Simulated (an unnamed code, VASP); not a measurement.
**Ti2O in VASP and in the unnamed code**

```
Ti O
1.0
    -2.95295    0.00000    0.00000
    -1.47648   -2.55733    0.00000
     0.00000    0.00000   16.17120
Ti O
6 3
Direct
  0.66667 0.66667 0.80697
  0.66667 0.66667 0.22275
  0.66667 0.66667 0.51486
  0.33333 0.33333 0.06930
  0.33333 0.33333 0.36140
  0.33333 0.33333 0.65351
  0.00000 0.00000 0.73024
  0.00000 0.00000 0.14602
  0.00000 0.00000 0.43813
```

Alike in both runs: task single point; functional PBEsol; k mesh 18 × 18 × 4; occupations gaussian, width 0.15 eV; no spin polarisation.

|  | VASP | unnamed code |
| --- | --- | --- |
| version | VASP 6.6.1 | unnamed code |
| potentials or method | VASP PAW PBE potentials, release 64 (Ti_sv, O) | scalar-relativistic, plane waves, PAW |
| plane-wave cutoff (eV) | 520 | 420 |
| valence electrons in the cell | 90 | 90 |

```csv
,VASP,unnamed code,unnamed code less VASP
gap on the k mesh at the Fermi level (eV),none,none,-
pressure (GPa),-3.1,-3.4,-0.31
"traceless stress, the component that is largest in VASP (GPa)",-0.97,-0.93,+0.037
rms of the force components (eV/Å),0.181,0.178,-0.0033
```

VASP's potentials were made for PBE, not for PBEsol. Atom by atom the forces differ by 0.021 eV/Å (rms over components). A gap of «none» marks a metal or a gap that the smearing closes.

Run times:

- unnamed code: 40 s of wall time on 2 threads of an Arm Neoverse V1, started by `dft run input.yaml --threads 2 --pin off --max-ram 5120MiB --backend cpu --events-out ev --progress --plain --runs-dir out`.

Each time is that of a single run on a shared host, so it is rough. A time includes anything else that the run computed. The unnamed code was a development build.
